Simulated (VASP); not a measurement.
# LaB2H2 (I4/mmm) in VASP: single point with PBE

Aim: the single point of LaB2H2 with PBE.

All numbers are computed with VASP 6.6.1; they aren't measurements. Logs are shortened: lines on timing, memory, paths and dates and some standing lists are left out, and cuts for length are marked.

## 1. The cell of the first run

The structure is tetragonal, space group I4/mmm (No. 139). Conventional cell: a = 3.473 Å, b = 3.473 Å, c = 9.280 Å, α = 90.00°, β = 90.00°, γ = 90.00°. Within 2.9 Å of H (site symmetry -4m2) lie 4 B at 2.09 Å and 4 H at 2.46 Å and 4 La at 2.90 Å. B (site symmetry 4mm) has 4 H at 2.09 Å and 1 B at 2.32 Å and 4 La at 2.72 Å within 2.8 Å. Within 3.6 Å of La (site symmetry 4/mmm) lie 10 B at 2.72 to 3.48 Å and 8 H at 2.90 Å and 4 La at 3.47 Å.

## 2. Single point, PBE

The input, POSCAR:

```
LaB2H2
1.0
    0.0000000000      3.4730940000      0.0000000000
    3.4730940000      0.0000000000      0.0000000000
    1.7365470000      1.7365470000     -4.6400660000
H B La
2 2 1
Direct
    0.7500000000      0.2500000000      0.5000000000
    0.2500000000      0.7500000000      0.5000000000
    0.3750000000      0.3750000000      0.2500000000
    0.6250000000      0.6250000000      0.7500000000
    0.0000000000      0.0000000000      0.0000000000
```

The input, INCAR.step1:

```
PREC = Accurate ; ENCUT = 420
EDIFF = 1E-6 ; ISMEAR = 1
SIGMA = 0.0778 ; LREAL = F
LASPH = T ; NELM = 200
ALGO = Normal ; ISIF = 2
LWAVE = F ; LCHARG = T
LMAXMIX = 6 ; GGA = PE
NBANDS = 18 ; GGA_COMPAT = F
NEDOS = 2001 ; LORBIT = 11
```

The input, KPOINTS.step1:

```
regular mesh
0
Gamma
  8 8 8
```

The input, INCAR.step2:

```
PREC = Accurate ; ENCUT = 420
EDIFF = 1E-6 ; ISMEAR = -5
SIGMA = 0.0778 ; LREAL = F
LASPH = T ; NELM = 200
ALGO = Normal ; ISIF = 2
LWAVE = F ; LCHARG = F
LMAXMIX = 6 ; GGA = PE
LORBIT = 11 ; NEDOS = 1001
ICHARG = 11 ; GGA_COMPAT = F
```

The input, KPOINTS.step2:

```
regular mesh
0
Gamma
  12 12 12
```

Potentials or basis: VASP PAW PBE potentials, release 64 (H, B, La).

Command:

```sh
cat potpaw_PBE.64/H/POTCAR potpaw_PBE.64/B/POTCAR potpaw_PBE.64/La/POTCAR > POTCAR
cp INCAR.step1 INCAR
cp KPOINTS.step1 KPOINTS
mpirun -np 1 vasp_std > vasp.out
cp INCAR.step2 INCAR
cp KPOINTS.step2 KPOINTS
mpirun -np 1 vasp_std > vasp.out
```

OUTCAR:

```text
PREC = Accurate
   ENCUT = 420
   EDIFF = 1E-6
   ISMEAR = -5
   LREAL = F
   LASPH = T
   NELM = 200
   ISIF = 2
   GGA = PE
   LORBIT = 11
   ICHARG = 11

 ion  position               nearest neighbor table
   1  0.750  0.250  0.500-
   2  0.250  0.750  0.500-
   3  0.375  0.375  0.250-   5 2.72   5 2.72   5 2.72   5 2.72
   4  0.625  0.625  0.750-   5 2.72   5 2.72   5 2.72   5 2.72
   5  0.000  0.000  0.000-   4 2.72   4 2.72   4 2.72   3 2.72   4 2.72   3 2.72   3 2.72   3 2.72

  LATTYP: Found a body centered tetragonal cell.
 ALAT       =     3.4730940000
 C/A-ratio  =     2.6720071498

  Lattice vectors:

 A1 = (  -1.7365470000,   1.7365470000,   4.6400660000)
 A2 = (   1.7365470000,  -1.7365470000,   4.6400660000)
 A3 = (   1.7365470000,   1.7365470000,  -4.6400660000)

Analysis of symmetry for initial positions (statically):
=====================================================================
 Subroutine PRICEL returns:
 Original cell was already a primitive cell.

 Routine SETGRP: Setting up the symmetry group for a
 body centered tetragonal supercell.

 Subroutine GETGRP returns: Found 16 space group operations
 (whereof 16 operations were pure point group operations)
 out of a pool of 16 trial point group operations.

The static configuration has the point symmetry D_4h.

Analysis of symmetry for dynamics (positions and initial velocities):
=====================================================================
 Subroutine PRICEL returns:
 Original cell was already a primitive cell.

 Routine SETGRP: Setting up the symmetry group for a
 body centered tetragonal supercell.

 Subroutine GETGRP returns: Found 16 space group operations
 (whereof 16 operations were pure point group operations)
 out of a pool of 16 trial point group operations.

The dynamic configuration has the point symmetry D_4h.

 Subroutine INISYM returns: Found 16 space group operations
 (whereof 16 operations are pure point group operations),
 and found     1 'primitive' translations

----------------------------------------------------------------------------------------

                                     Primitive cell

  volume of cell :      55.9702

  direct lattice vectors                    reciprocal lattice vectors
     0.000000000  3.473094000  0.000000000     0.000000000  0.287927709  0.107757088
     3.473094000  0.000000000  0.000000000     0.287927709  0.000000000  0.107757088
     1.736547000  1.736547000 -4.640066000     0.000000000  0.000000000 -0.215514176

  length of vectors
[... 117 lines left out ...]
   AEXX    =    0.0000 exact exchange contribution
   IVDW    =     0    specifies the selected vdW correction
   LEPSILON=     F    determine dielectric tensor
   LRPA    =     F    only Hartree local field effects (RPA)
 non-spin polarized calculation
 Fermi weights with tetrahedron method with Bloechl corrections
  energy-cutoff  :      420.00
  volume of cell :       55.97
 maximum number of plane-waves:      1112

 number of electron      19.0000000 magnetization

 Free energy of the ion-electron system (eV)
  ---------------------------------------------------
  ext. energy  EPLUGINS =         0.00000000
  ---------------------------------------------------
  free energy    TOTEN  =       -19.87697093 eV

  energy without entropy =      -19.87697093  energy(sigma->0) =      -19.87697093

 E-fermi :   6.7062     XC(G=0): -10.6101

 val. band max:        6.8544433716   @ k =  -0.1667  -0.1667   0.3333
 cond. band min:       6.5866132070   @ k =  -0.2500  -0.2500   0.2500
 fundamental gap:     -0.2678301646
 Fermi energy:         6.7061905284

 k-point     1 :       0.0000    0.0000    0.0000
  band No.  band energies     occupation
      1     -25.0738      2.00000
      2      -9.0819      2.00000
      3      -8.3165      2.00000
      4      -8.3165      2.00000
      5      -2.9747      2.00000
      6       1.4305      2.00000
      7       3.4594      2.00000
      8       5.9871      2.00000
      9       6.3832      2.00000
     10       6.7116      0.00000
     11       6.7116      0.00000
     12       8.0225      0.00000
     13       8.0225      0.00000
[... 354 lines left out ...]
  band No.  band energies     occupation
      1     -24.8611      2.00000
      2      -9.9392      2.00000
      3      -8.8196      2.00000
      4      -8.5491      2.00000
      5      -0.4727      2.00000
      6       0.6160      2.00000
      7       2.2039      2.00000
      8       4.1295      2.00000
      9       5.8671      2.00000
     10       6.7902      0.70582
     11       7.1631      0.00000
     12       8.6427      0.00000
     13       9.6684      0.00000

 [... further k-points ...]

------------------------ aborting loop because EDIFF is reached ----------------------------------------

  FORCE on cell =-STRESS in cart. coord.  units (eV):
  Direction    XX          YY          ZZ          XY          YZ          ZX
  --------------------------------------------------------------------------------------
  -------------------------------------------------------------------------------------
  Total        3.1658817      3.1658817     -7.4183948      0.0000000      0.0000000     -0.0000000
  in kB       90.6250035     90.6250035   -212.3553904      0.0000000      0.0000000     -0.0000000
  external PRESSURE =     -10.3684611 kB  Pullay stress =       0.0000000 kB

 VOLUME and BASIS-vectors are now :
 -----------------------------------------------------------------------------
  energy-cutoff  :      420.00
  volume of cell :       55.97
      direct lattice vectors                 reciprocal lattice vectors
     0.000000000  3.473094000  0.000000000     0.000000000  0.287927709  0.107757088
     3.473094000  0.000000000  0.000000000     0.287927709  0.000000000  0.107757088
     1.736547000  1.736547000 -4.640066000     0.000000000  0.000000000 -0.215514176

 POSITION                                       TOTAL-FORCE (eV/Angst)
 -----------------------------------------------------------------------------------
      1.73655      3.47309     -2.32003        -0.000000      0.000000      0.000000
      3.47309      1.73655     -2.32003         0.000000     -0.000000      0.000000
      1.73655      1.73655     -1.16002        -0.000000     -0.000000      0.007480
      3.47309      3.47309     -3.48005        -0.000000     -0.000000     -0.007480
      0.00000      0.00000      0.00000        -0.000000     -0.000000      0.000000
 -----------------------------------------------------------------------------------
    total drift:                               -0.000000      0.000000      0.000000

  FREE ENERGIE OF THE ION-ELECTRON SYSTEM (eV)
  ---------------------------------------------------
  free  energy   TOTEN  =       -19.8769709305 eV

  energy  without entropy=      -19.8769709305  energy(sigma->0) =      -19.87697093

 total charge

# of ion       s       p       d       f       tot
--------------------------------------------------
    1        0.395   0.012   0.000   0.000   0.408
    2        0.395   0.012   0.000   0.000   0.408
    3        0.792   0.769   0.000   0.000   1.561
    4        0.792   0.769   0.000   0.000   1.561
    5        2.044   5.602   0.933   0.213   8.792
--------------------------------------------------
tot          4.418   7.165   0.933   0.213  12.729
```

OUTCAR.step1:

```text
PREC = Accurate
   ENCUT = 420
   EDIFF = 1E-6
   ISMEAR = 1
   LREAL = F
   LASPH = T
   NELM = 200
   ISIF = 2
   GGA = PE
   LORBIT = 11
[... 741 lines left out ...]
  ---------------------------------------------------
  free  energy   TOTEN  =       -19.8663780830 eV

  energy  without entropy=      -19.8663657965  energy(sigma->0) =      -19.86637399

 total charge

# of ion       s       p       d       f       tot
--------------------------------------------------
    1        0.395   0.012   0.000   0.000   0.408
    2        0.395   0.012   0.000   0.000   0.408
    3        0.792   0.772   0.000   0.000   1.564
    4        0.792   0.772   0.000   0.000   1.564
    5        2.044   5.605   0.925   0.214   8.788
--------------------------------------------------
tot          4.420   7.173   0.925   0.214  12.731
```

It took 89 s on 1 thread of Intel Xeon 8481C, shared host; peak memory 0.25 GiB.

Results:

| Property | Result |
| --- | --- |
| Valence electrons inside the program's atomic spheres | H 0.41; B 1.56; La 8.79 |

Levels at points of the mesh, in eV from the Fermi level:
```
           k point  band 7  band 8  band 9  band 10  band 11  band 12
(0.00, 0.00, 0.00)   -3.25   -0.72   -0.32     0.01     0.01     1.32
(0.50, 0.00, 0.00)   -3.42   -3.11   -1.10     0.28     0.72     1.38
(0.50, 0.50, 0.00)   -4.21   -3.91   -1.70    -1.23     1.17     2.70
(0.00, 0.00, 0.50)   -1.87    0.47    0.60     0.60     1.17     1.36
```

Caveat: spin-orbit coupling is left out, which moves the levels of the heavy elements; an odd number of electrons without spin polarisation forces a metal; a magnetic or distorted state may lie lower.
